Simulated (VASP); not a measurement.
Runs of VASP 6.6.1 on Ag. The cell holds a molecule in a box, 1 atom: a = 10.500 Å, b = 11.000 Å, c = 11.500 Å, α = 90.00°, β = 90.00°, γ = 90.00°. 

```tsv
level	potentials or basis	cutoff (eV)	gap on the mesh (eV)	moment (μB)
r2SCAN	VASP PAW PBE potentials, release 64 (Ag)	440	(a)	1.00
PBE+D3(BJ)	VASP PAW PBE potentials, release 64 (Ag)	400	0.77	1.00
PBE+D4	VASP PAW PBE potentials, release 64 (Ag)	400	0.77	1.00
RPBE	VASP PAW PBE potentials, release 64 (Ag)	400	0.73	1.00
LDA	VASP PAW LDA potentials, release 64 (Ag)	400	0.61	1.00
PBEsol	VASP PAW PBE potentials, release 64 (Ag)	400	0.87	1.00
```

Alike in all rows: task single point; spin collinear; cell as given; k mesh 1 × 1 × 1; smearing gaussian 0.005 eV.

Estimate the missing entries.

(a) 1.47.

A k mesh can miss the band edges, and the runs leave out spin-orbit coupling on Ag.

Run times: 6 timed runs behind this took 52 s to 10 min of wall time each (median 3 min), on one MPI rank of Intel Xeon (Emerald Rapids) or Intel Xeon 8481C. The hosts were shared, so the times are rough.
